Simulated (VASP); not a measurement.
Write the native input for VASP 6.6.1 that does the following.

* Task: single point
* Functional: PBE
* Potentials or basis: VASP PAW PBE potentials, release 64 (Ni)
* Cutoff: 520 eV
* k mesh: 18 × 18 × 18
* Occupations: fermi-dirac, width 0.08 eV
* Spin: collinear spin, ferromagnetic start
* Starting moments: [1.5] μB
* Dipole correction: no
* Further INCAR settings: ALGO = Normal; EDIFF = 1e-07; NBANDS = 15

The structure of Ni lies in POSCAR:

```
Ni
1.0
    0.0000000000      1.7941120022      1.7941120022
    1.7941120022      0.0000000000      1.7941120022
    1.7941120022      1.7941120022      0.0000000000
Ni
1
Direct
    0.0000000000      0.0000000000      0.0000000000
```

This cell differs from its parent crystal: volume scaled by 1.06.

These files were run (other wordings do the same):

INCAR

```
ALGO = Normal
EDIFF = 1E-7
ENCUT = 520
GGA = PE
ISIF = 2
ISMEAR = -1
ISPIN = 2
LASPH = T
LCHARG = F
LMAXMIX = 4
LORBIT = 11
LREAL = F
LWAVE = F
MAGMOM = 1.5
NBANDS = 15
NELM = 150
PREC = Accurate
SIGMA = 0.08
```

KPOINTS

```
k-points
0
Gamma
  18 18 18
```

Potentials or basis: VASP PAW PBE potentials, release 64 (Ni).

Run with:

```bash
$ cat potpaw_PBE.64/Ni/POTCAR > POTCAR
$ mpirun -np 1 vasp_std > vasp.out
```

It gave:

```json
{
  "Pressure": "-9.9 GPa",
  "Net moment": "0.63 μB per cell",
  "Site moments": "Ni +0.65 μB",
  "Valence electrons inside the program's atomic spheres": "Ni 9.21"
}
```

It took 41 s on 1 thread of Intel(R) Xeon(R) Platinum 8559C (Emerald Rapids), on a shared host, peak memory 0.17 GiB.
